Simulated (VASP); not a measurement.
Here is a VASP 6.6.1 calculation.

INCAR

```
PREC = Accurate
ENCUT = 400
EDIFF = 1E-6
ISMEAR = 0
SIGMA = 0.1
LREAL = False
LASPH = True
NELM = 120
ALGO = Normal
ISIF = 2
LWAVE = False
LCHARG = True
LDIPOL = True
IDIPOL = 3
DIPOL = 0.5 0.5 0.408
GGA = PE
IVDW = 12
LELF = True
LVHAR = True
LVACPOTAV = True
NBANDS = 35
GGA_COMPAT = False
NELMDL = -8
```

The input KPOINTS:

```
regular mesh
0
Gamma
  12 12 1
```

Contents of POSCAR:

```
MoSe2
1.0
    3.2339993172      0.0000000000      0.0000000000
   -1.6169996586      2.8007255645      0.0000000000
    0.0000000000      0.0000000000     24.4440464976
Mo Se
2 4
Direct
    0.0000000000      0.0000000000      0.2551137196
    1.0000000000      1.0000000000      0.5612014719
    0.3333333333      0.6666666667      0.3261335332
    0.6666666667      0.3333333333      0.1840939061
    0.6666666667      0.3333333333      0.6322212854
    0.3333333333      0.6666666667      0.4901816583
```

Potentials or basis: VASP PAW PBE potentials, release 64 (Mo_sv, Se).

Run with:

```console
$ cat potpaw_PBE.64/Mo_sv/POTCAR potpaw_PBE.64/Se/POTCAR > POTCAR
$ mpirun -np 1 vasp_std > vasp.out
```

Predict the largest force.

0.101 eV/Å.

Estimate the dispersion energy per atom.

-0.388 eV.

What does it give for the band gap on the k mesh?

Zero (bands 26 and 27 overlap by 0.23 eV).

Forces on the atoms (eV/Å):
```
Mo   0.000  0.000  0.021
Mo   0.000  0.000 -0.021
Se   0.000  0.000  0.101
Se   0.000  0.000 -0.020
Se   0.000  0.000  0.020
Se   0.000  0.000 -0.101
```

The PBE+D3(BJ) single point behind this (6 atoms in its input) needed 2.8 min of wall time on one MPI rank of Intel Xeon (Emerald Rapids). The host was shared, so the time is rough.
